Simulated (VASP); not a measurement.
# ScTe3H (Pm-3m) in VASP: notebook

ScTe3H is run at these levels: PBE; tasks: single point.

Everything below comes from runs of VASP 6.6.1. Logs are shortened: lines on timing, memory, paths and dates and some standing lists are left out, and cuts for length are marked.

## 1. The cell of the first run

It takes space group Pm-3m (No. 221, cubic). Conventional cell: a = 4.720 Å, b = 4.720 Å, c = 4.720 Å, α = 90.00°, β = 90.00°, γ = 90.00°. Within 3.1 Å of Sc (site symmetry m-3m) lie 6 Te at 2.36 Å. Te (site symmetry 4/mmm) has 2 Sc at 2.36 Å within 3.1 Å. H (site symmetry m-3m) has 12 Te at 3.34 Å and 8 Sc at 4.09 Å within 4.4 Å.

The cell was generated, and may not be a known phase.

## 2. Single point, PBE

INCAR

```
  PREC = Accurate
  ENCUT = 500
  EDIFF = 1E-6
  ISMEAR = 0
  SIGMA = 0.1
  LREAL = False
  LASPH = True
  NELM = 120
  ALGO = Normal
  ISIF = 2
  LWAVE = False
  LCHARG = False
  GGA = PE
  NBANDS = 23
  GGA_COMPAT = False
```

KPOINTS

```
regular mesh
0
Gamma
  4 4 4
```

POSCAR

```
ScTe3H
1.0
    4.7201366500      0.0000000000      0.0000000000
    0.0000000000      4.7201366500      0.0000000000
    0.0000000000      0.0000000000      4.7201366500
Sc Te H
1 3 1
Direct
    0.0000000000      0.0000000000      0.0000000000
    0.0000000000      0.5000000000      0.0000000000
    0.0000000000      0.0000000000      0.5000000000
    0.5000000000      0.0000000000      0.0000000000
    0.5000000000      0.5000000000      0.5000000000
```

Potentials or basis: VASP PAW PBE potentials, release 64 (Sc_sv, Te, H).

On the command line:

```bash
> cat potpaw_PBE.64/Sc_sv/POTCAR potpaw_PBE.64/Te/POTCAR potpaw_PBE.64/H/POTCAR > POTCAR
> mpirun -np 1 vasp_std > vasp.out
```

OUTCAR:

```text
PREC = Accurate
   ENCUT = 500
   EDIFF = 1E-6
   ISMEAR = 0
   LREAL = False
   LASPH = True
   NELM = 120
   ISIF = 2
   GGA = PE

 ion  position               nearest neighbor table
   1  0.000  0.000  0.000-   2 2.36   3 2.36   4 2.36   3 2.36   2 2.36   4 2.36
   2  0.000  0.500  0.000-   1 2.36   1 2.36   4 3.34   3 3.34   3 3.34   3 3.34   4 3.34   3 3.34
                             4 3.34   4 3.34
   3  0.000  0.000  0.500-   1 2.36   1 2.36   4 3.34   2 3.34   2 3.34   4 3.34   2 3.34   2 3.34
                             4 3.34   4 3.34
   4  0.500  0.000  0.000-   1 2.36   1 2.36   3 3.34   3 3.34   2 3.34   2 3.34   2 3.34   3 3.34
                             3 3.34   2 3.34
   5  0.500  0.500  0.500-

  LATTYP: Found a simple cubic cell.
 ALAT       =     4.7201366500

  Lattice vectors:

 A1 = (   4.7201366500,   0.0000000000,   0.0000000000)
 A2 = (   0.0000000000,   4.7201366500,   0.0000000000)
 A3 = (   0.0000000000,   0.0000000000,   4.7201366500)

Analysis of symmetry for initial positions (statically):
=====================================================================
 Subroutine PRICEL returns:
 Original cell was already a primitive cell.

 Routine SETGRP: Setting up the symmetry group for a
 simple cubic supercell.

 Subroutine GETGRP returns: Found 48 space group operations
 (whereof 48 operations were pure point group operations)
 out of a pool of 48 trial point group operations.

The static configuration has the point symmetry O_h .

Analysis of symmetry for dynamics (positions and initial velocities):
=====================================================================
 Subroutine PRICEL returns:
 Original cell was already a primitive cell.

 Routine SETGRP: Setting up the symmetry group for a
 simple cubic supercell.

 Subroutine GETGRP returns: Found 48 space group operations
 (whereof 48 operations were pure point group operations)
 out of a pool of 48 trial point group operations.

The dynamic configuration has the point symmetry O_h .

 Subroutine INISYM returns: Found 48 space group operations
 (whereof 48 operations are pure point group operations),
 and found     1 'primitive' translations

----------------------------------------------------------------------------------------

                                     Primitive cell

  volume of cell :     105.1632

  direct lattice vectors                    reciprocal lattice vectors
     4.720136650  0.000000000  0.000000000     0.211858273  0.000000000  0.000000000
     0.000000000  4.720136650  0.000000000     0.000000000  0.211858273  0.000000000
     0.000000000  0.000000000  4.720136650     0.000000000  0.000000000  0.211858273

  length of vectors
     4.720136650  4.720136650  4.720136650     0.211858273  0.211858273  0.211858273

  position of ions in fractional coordinates (direct lattice)
     0.000000000  0.000000000  0.000000000
     0.000000000  0.500000000  0.000000000
     0.000000000  0.000000000  0.500000000
     0.500000000  0.000000000  0.000000000
     0.500000000  0.500000000  0.500000000

  ion indices of the primitive-cell ions
   primitive index   ion index
                 1           1
                 2           2
                 3           3
                 4           4
                 5           5

----------------------------------------------------------------------------------------

 KPOINTS: regular mesh

Automatic generation of k-mesh.
 Grid dimensions read from file:
 generate k-points for:    4    4    4

 Generating k-lattice:

  Cartesian coordinates                     Fractional coordinates (reciprocal lattice)
     0.052964568  0.000000000  0.000000000     0.250000000  0.000000000  0.000000000
     0.000000000  0.052964568  0.000000000     0.000000000  0.250000000  0.000000000
     0.000000000  0.000000000  0.052964568     0.000000000  0.000000000  0.250000000

  Length of vectors
     0.052964568  0.052964568  0.052964568

  Shift w.r.t. Gamma in fractional coordinates (k-lattice)
     0.000000000  0.000000000  0.000000000

 Subroutine IBZKPT returns following result:
 ===========================================

 Found     10 irreducible k-points:

 Following reciprocal coordinates:
            Coordinates               Weight
  0.000000  0.000000  0.000000      1.000000
  0.250000  0.000000  0.000000      6.000000
  0.500000  0.000000  0.000000      3.000000
  0.250000  0.250000  0.000000     12.000000
  0.500000  0.250000  0.000000     12.000000
  0.500000  0.500000  0.000000      3.000000
  0.250000  0.250000  0.250000      8.000000
  0.500000  0.250000  0.250000     12.000000
  0.500000  0.500000  0.250000      6.000000
  0.500000  0.500000  0.500000      1.000000
   k-points           NKPTS =     10   k-points in BZ     NKDIM =     10   number of bands    NBANDS=     23
   number of dos      NEDOS =    301   number of ions     NIONS =      5
   total plane-waves  NPLWV =  46656
   dimension x,y,z NGX =    36 NGY =   36 NGZ =   36
   dimension x,y,z NGXF=    72 NGYF=   72 NGZF=   72
   ions per type =               1   3   1
   NGX,Y,Z   is equivalent  to a cutoff of  12.68, 12.68, 12.68 a.u.
   NGXF,Y,Z  is equivalent  to a cutoff of  25.36, 25.36, 25.36 a.u.
 SYSTEM =  unknown system
   PREC   = accura    normal or accurate (medium, high low for compatibility)
   ISTART =      0    job   : 0-new  1-cont  2-samecut
   ICHARG =      2    charge: 1-file 2-atom 10-const
   ISPIN  =      1    spin polarized calculation?
   LNONCOLLINEAR =      F non collinear calculations
   LSORBIT =      F    spin-orbit coupling
   LASPH  =      T    aspherical Exc in radial PAW
   ENCUT  =  500.0 eV  36.75 Ry    6.06 a.u.   8.61  8.61  8.61*2*pi/ulx,y,z
   NELM   =    120;   NELMIN=  2; NELMDL= -5     # of ELM steps
   EDIFF  = 0.1E-05   stopping-criterion for ELM
   LREAL  =      F    real-space projection
   EDIFFG = 0.1E-04   stopping-criterion for IOM
   NSW    =      0    number of steps for IOM
   IBRION =     -1    ionic relax: 0-MD 1-quasi-New 2-CG
   NFREE  =      0    steps in history (QN), initial steepest desc. (CG)
   ISIF   =      2    stress and relaxation
   ISYM   =      2    0-nonsym 1-usesym 2-fastsym
   POTIM  = 0.5000    time-step for ionic-motion
   TEBEG  =    0.0;   TEEND  =   0.0 temperature during run
   PSTRESS=    0.0 pullay stress
   NELECT =      30.0000    total number of electrons
   NUPDOWN=      -1.0000    fix difference up-down
   EMIN   =  10.00;   EMAX   =-10.00  energy-range for DOS
   EFERMI =   0.00;   METHOD = LEGACY
   ISMEAR =     0;   SIGMA  =   0.10  broadening in eV -4-tet -1-fermi 0-gaus
   EFERMI_NEDOS =   21; number of points for ismear=-14 and -15
   IALGO  =     38    algorithm
   IMIX   =      4    mixing-type and parameters
     AMIX     =   0.40;   BMIX     =  1.00
     AMIX_MAG =   1.60;   BMIX_MAG =  1.00
  volume/ion in A,a.u.               =      21.03       141.94
  Fermi-wavevector in a.u.,A,eV,Ry     =   1.077690  2.036540 15.802032  1.161417
  Thomas-Fermi vector in A             =   2.213609
   LORBIT       =      0    0 simple, 1 ext, 2 COOP (PROOUT), +10 PAW based schemes
   GGA     = PE    functional components
   LHFCALC =     F    Hartree Fock is set to
   AEXX    =    0.0000 exact exchange contribution
   IVDW    =     0    specifies the selected vdW correction
   LEPSILON=     F    determine dielectric tensor
   LRPA    =     F    only Hartree local field effects (RPA)
 non-spin polarized calculation
 Gauss-broadening in eV      SIGMA  =   0.10
  energy-cutoff  :      500.00
  volume of cell :      105.16
 maximum number of plane-waves:      2721
 NGX is ok and might be reduce to    36

 number of electron      29.9999995 magnetization

 Free energy of the ion-electron system (eV)
  ---------------------------------------------------
  ext. energy  EPLUGINS =         0.00000000
  ---------------------------------------------------
  free energy    TOTEN  =       -12.00748354 eV

  energy without entropy =      -11.95536434  energy(sigma->0) =      -11.98142394

 E-fermi :   7.3154     XC(G=0):  -9.9949

 val. band max:        7.2961184312   @ k =   0.2500   0.2500   0.0000
 cond. band min:       7.3388653271   @ k =   0.2500   0.2500   0.0000
 fundamental gap:      0.0427468959
 Fermi energy:         7.3154364833

 k-point     1 :       0.0000    0.0000    0.0000
  band No.  band energies     occupation
      1     -40.8117      2.00000
      2     -19.9859      2.00000
      3     -19.9859      2.00000
      4     -19.9859      2.00000
      5      -6.7452      2.00000
      6      -3.8341      2.00000
[... 15 lines left out ...]
     22      10.7420      0.00000
     23      13.0242      0.00000

 k-point     2 :       0.2500    0.0000    0.0000
  band No.  band energies     occupation
      1     -40.8142      2.00000
      2     -19.9844      2.00000
      3     -19.9828      2.00000
      4     -19.9828      2.00000
      5      -6.4089      2.00000
      6      -4.0427      2.00000
[... 15 lines left out ...]
     22      11.1853      0.00000
     23      13.7384      0.00000

 k-point     3 :       0.5000    0.0000    0.0000
  band No.  band energies     occupation
      1     -40.8168      2.00000
      2     -19.9828      2.00000
      3     -19.9797      2.00000
      4     -19.9797      2.00000
      5      -5.9530      2.00000
      6      -4.3842      2.00000
[... 15 lines left out ...]
     22      11.1907      0.00000
     23      14.3834      0.00000
[... 131 lines left out ...]
 k-point     9 :       0.5000    0.5000    0.2500
  band No.  band energies     occupation
      1     -40.8245      2.00000
      2     -19.9729      2.00000
      3     -19.9729      2.00000
      4     -19.9716      2.00000
      5      -4.5415      2.00000
      6      -4.0628      2.00000
[... 15 lines left out ...]
     22      13.3288      0.00000
     23      14.7895      0.00000

 k-point    10 :       0.5000    0.5000    0.5000
  band No.  band energies     occupation
      1     -40.8270      2.00000
      2     -19.9695      2.00000
      3     -19.9695      2.00000
      4     -19.9695      2.00000
      5      -3.9547      2.00000
      6      -3.9547      2.00000
[... 15 lines left out ...]
     22      14.5870      0.00000
     23      14.5870      0.00000

------------------------ aborting loop because EDIFF is reached ----------------------------------------

  FORCE on cell =-STRESS in cart. coord.  units (eV):
  Direction    XX          YY          ZZ          XY          YZ          ZX
  --------------------------------------------------------------------------------------
  -------------------------------------------------------------------------------------
  Total       25.5268971     25.5268971     25.5268971     -0.0000000      0.0000000     -0.0000000
  in kB      388.9062242    388.9062242    388.9062242     -0.0000000      0.0000000     -0.0000000
  external PRESSURE =     388.9062242 kB  Pullay stress =       0.0000000 kB

 VOLUME and BASIS-vectors are now :
 -----------------------------------------------------------------------------
  energy-cutoff  :      500.00
  volume of cell :      105.16
      direct lattice vectors                 reciprocal lattice vectors
     4.720136650  0.000000000  0.000000000     0.211858273  0.000000000  0.000000000
     0.000000000  4.720136650  0.000000000     0.000000000  0.211858273  0.000000000
     0.000000000  0.000000000  4.720136650     0.000000000  0.000000000  0.211858273

 POSITION                                       TOTAL-FORCE (eV/Angst)
 -----------------------------------------------------------------------------------
      0.00000      0.00000      0.00000         0.000000      0.000000      0.000000
      0.00000      2.36007      0.00000         0.000000      0.000000      0.000000
      0.00000      0.00000      2.36007         0.000000      0.000000      0.000000
      2.36007      0.00000      0.00000         0.000000      0.000000      0.000000
      2.36007      2.36007      2.36007         0.000000      0.000000      0.000000
 -----------------------------------------------------------------------------------
    total drift:                                0.000000     -0.000000     -0.000000

  FREE ENERGIE OF THE ION-ELECTRON SYSTEM (eV)
  ---------------------------------------------------
  free  energy   TOTEN  =       -12.0074835447 eV

  energy  without entropy=      -11.9553643420  energy(sigma->0) =      -11.98142394
```

Wall time 22 s (1 thread of Intel Xeon (Emerald Rapids), shared host); peak memory 0.21 GiB.

Results:

* Free energy: -12.0075 eV
* Pressure: 38.9 GPa
* Band gap on the k mesh: zero (bands 15 and 16 overlap by 2.37 eV)

Caveat: the cell stands under pressure; spin-orbit coupling is left out, which moves the levels of the heavy elements.

## 3. Single point, PBE

This run uses another cell than the first one, of 33.81 Å³/atom.

INCAR

```
SYSTEM = ScTe3H
PREC = Accurate ; ENCUT = 500
EDIFF = 1E-6 ; ISMEAR = 0
SIGMA = 0.1 ; LREAL = .False.
LASPH = .True. ; NELM = 120
ALGO = Normal ; ISIF = 2
LWAVE = .False. ; LCHARG = .False.
GGA = PE ; NBANDS = 23
GGA_COMPAT = .False.
```

KPOINTS

```
Automatic mesh
0
Gamma
  8 8 8
  0 0 0
```

POSCAR, as its differences from that of step 2:

```diff
@@ -2,5 +2,5 @@
 1.0
-    4.7201366500      0.0000000000      0.0000000000
-    0.0000000000      4.7201366500      0.0000000000
-    0.0000000000      0.0000000000      4.7201366500
+    5.5291955512      0.0000000000      0.0000000000
+    0.0000000000      5.5291955512      0.0000000000
+    0.0000000000      0.0000000000      5.5291955512
 Sc Te H
```

Potentials or basis: VASP PAW PBE potentials, release 64 (Sc_sv, Te, H).

On the command line:

```bash
> cat potpaw_PBE.64/Sc_sv/POTCAR potpaw_PBE.64/Te/POTCAR potpaw_PBE.64/H/POTCAR > POTCAR
> mpirun -np 1 vasp_std > vasp.out
```

OUTCAR:

```text
SYSTEM = ScTe3H
   PREC = Accurate
   ENCUT = 500
   EDIFF = 1E-6
   ISMEAR = 0
   LREAL = .False.
   LASPH = .True.
   NELM = 120
   ISIF = 2
   GGA = PE

 ion  position               nearest neighbor table
   1  0.000  0.000  0.000-   2 2.76   3 2.76   4 2.76   3 2.76   2 2.76   4 2.76
   2  0.000  0.500  0.000-   1 2.76   1 2.76
   3  0.000  0.000  0.500-   1 2.76   1 2.76
   4  0.500  0.000  0.000-   1 2.76   1 2.76
   5  0.500  0.500  0.500-

  LATTYP: Found a simple cubic cell.
 ALAT       =     5.5291955512

  Lattice vectors:

 A1 = (   5.5291955512,   0.0000000000,   0.0000000000)
 A2 = (   0.0000000000,   5.5291955512,   0.0000000000)
 A3 = (   0.0000000000,   0.0000000000,   5.5291955512)

Analysis of symmetry for initial positions (statically):
=====================================================================
 Subroutine PRICEL returns:
 Original cell was already a primitive cell.

 Routine SETGRP: Setting up the symmetry group for a
 simple cubic supercell.

 Subroutine GETGRP returns: Found 48 space group operations
 (whereof 48 operations were pure point group operations)
 out of a pool of 48 trial point group operations.

The static configuration has the point symmetry O_h .

Analysis of symmetry for dynamics (positions and initial velocities):
=====================================================================
 Subroutine PRICEL returns:
 Original cell was already a primitive cell.

 Routine SETGRP: Setting up the symmetry group for a
 simple cubic supercell.

 Subroutine GETGRP returns: Found 48 space group operations
 (whereof 48 operations were pure point group operations)
 out of a pool of 48 trial point group operations.

The dynamic configuration has the point symmetry O_h .

 Subroutine INISYM returns: Found 48 space group operations
 (whereof 48 operations are pure point group operations),
 and found     1 'primitive' translations

[... 121 lines left out ...]
  volume/ion in A,a.u.               =      33.81       228.15
  Fermi-wavevector in a.u.,A,eV,Ry     =   0.919997  1.738543 11.515908  0.846395
  Thomas-Fermi vector in A             =   2.045254
   LORBIT       =      0    0 simple, 1 ext, 2 COOP (PROOUT), +10 PAW based schemes
   GGA     = PE    functional components
   LHFCALC =     F    Hartree Fock is set to
   AEXX    =    0.0000 exact exchange contribution
   IVDW    =     0    specifies the selected vdW correction
   LEPSILON=     F    determine dielectric tensor
   LRPA    =     F    only Hartree local field effects (RPA)
 non-spin polarized calculation
 Gauss-broadening in eV      SIGMA  =   0.10
  energy-cutoff  :      500.00
  volume of cell :      169.04
 maximum number of plane-waves:      4337
   NGX = 21   NGY = 21   NGZ = 21

 number of electron      29.9999987 magnetization

 Free energy of the ion-electron system (eV)
  ---------------------------------------------------
  ext. energy  EPLUGINS =         0.00000000
  ---------------------------------------------------
  free energy    TOTEN  =       -17.29693342 eV

  energy without entropy =      -17.26127018  energy(sigma->0) =      -17.27910180

 E-fermi :   2.1623     XC(G=0):  -7.9936

 val. band max:        2.1351887725   @ k =   0.3750   0.3750   0.1250
 cond. band min:       2.1752345335   @ k =   0.3750   0.3750   0.0000
 fundamental gap:      0.0400457611
 Fermi energy:         2.1622986854

 k-point     1 :       0.0000    0.0000    0.0000
  band No.  band energies     occupation
      1     -46.9481      2.00000
      2     -25.6393      2.00000
      3     -25.6393      2.00000
      4     -25.6393      2.00000
      5      -9.1271      2.00000
      6      -7.8139      2.00000
[... 613 lines left out ...]
     22       7.5115      0.00000
     23       8.0787      0.00000

 [... further k-points ...]

------------------------ aborting loop because EDIFF is reached ----------------------------------------

  FORCE on cell =-STRESS in cart. coord.  units (eV):
  Direction    XX          YY          ZZ          XY          YZ          ZX
  --------------------------------------------------------------------------------------
  -------------------------------------------------------------------------------------
  Total        0.0055065      0.0055065      0.0055065      0.0000000      0.0000000      0.0000000
  in kB        0.0521919      0.0521919      0.0521919      0.0000000      0.0000000      0.0000000
  external PRESSURE =       0.0521919 kB  Pullay stress =       0.0000000 kB

 VOLUME and BASIS-vectors are now :
 -----------------------------------------------------------------------------
  energy-cutoff  :      500.00
  volume of cell :      169.04
      direct lattice vectors                 reciprocal lattice vectors
     5.529195551  0.000000000  0.000000000     0.180858136  0.000000000  0.000000000
     0.000000000  5.529195551  0.000000000     0.000000000  0.180858136  0.000000000
     0.000000000  0.000000000  5.529195551     0.000000000  0.000000000  0.180858136

 POSITION                                       TOTAL-FORCE (eV/Angst)
 -----------------------------------------------------------------------------------
      0.00000      0.00000      0.00000         0.000000      0.000000      0.000000
      0.00000      2.76460      0.00000         0.000000      0.000000      0.000000
      0.00000      0.00000      2.76460         0.000000      0.000000      0.000000
      2.76460      0.00000      0.00000         0.000000      0.000000      0.000000
      2.76460      2.76460      2.76460         0.000000      0.000000      0.000000
 -----------------------------------------------------------------------------------
    total drift:                               -0.000000      0.000000     -0.000000

  FREE ENERGIE OF THE ION-ELECTRON SYSTEM (eV)
  ---------------------------------------------------
  free  energy   TOTEN  =       -17.2969334194 eV

  energy  without entropy=      -17.2612701795  energy(sigma->0) =      -17.27910180
```

Run time: 3.1 min. Hardware: 1 thread of Intel Xeon 8481C, shared host; peak memory 0.32 GiB.

What came out:

```yaml
Free_energy: -17.2969 eV
Pressure: 0.0 GPa
Band_gap_on_the_k_mesh: zero (bands 15 and 16 overlap by 1.12 eV)
```

Caveat: spin-orbit coupling is left out, which moves the levels of the heavy elements.

The gap in the log of VASP goes by the Fermi energy; the results here count the filled bands.